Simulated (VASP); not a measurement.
Write the native input for VASP 6.6.1 that does the following.

```
Task                   : single point
Functional             : LDA
Potentials or basis    : VASP PAW LDA potentials, release 64 (B, N)
Cutoff                 : 600 eV
k mesh                 : 10 × 10 × 4
Occupations            : gaussian, width 0.01 eV
Spin                   : no spin polarisation
Dipole correction      : no
Further INCAR settings : ALGO = Normal; EDIFF = 1e-06; NBANDS = 16
```

The structure of BN lies in POSCAR:

```
BN
1.0
    2.5013854277      0.0000000000      0.0000000000
   -1.2506927139      2.1662633251      0.0000000000
    0.0000000000      0.0000000000      6.5267913685
B N
2 2
Direct
    0.3333333333      0.6666666667      0.2500000000
    0.6666666667      0.3333333333      0.7500000000
    0.3333333333      0.6666666667      0.7500000000
    0.6666666667      0.3333333333      0.2500000000
```

One way to write it, as run:

INCAR

```
PREC     = Accurate       # precision mode
ENCUT    = 600            # plane-wave cutoff, eV
EDIFF    = 1E-6           # SCF threshold, eV
ISMEAR   = 0              # smearing method
SIGMA    = 0.01           # smearing width, eV
LREAL    = F              # projectors in reciprocal space
LASPH    = T              # aspherical terms in the spheres
NELM     = 120            # most SCF steps
ALGO     = Normal         # electronic algorithm
ISIF     = 2              # what is computed and relaxed
LWAVE    = F              # write WAVECAR
LCHARG   = F              # write CHGCAR
NBANDS   = 16             # bands
GGA_COMPAT= F
```

KPOINTS

```
Automatic mesh
0
Gamma
  10 10 4
```

Potentials or basis: VASP PAW LDA potentials, release 64 (B, N).

Command:

```console
$ cat potpaw_LDA.64/B/POTCAR potpaw_LDA.64/N/POTCAR > POTCAR
$ mpirun -np 1 vasp_std > vasp.out
```

It gave:

The pressure is -3.5 GPa. The band gap on the k mesh is 4.00 eV (least direct gap 4.45 eV).

Caveat: the cell stands under tension.

It took 24 s on 1 thread of Intel Xeon 8481C, on a shared host, peak memory 0.15 GiB.
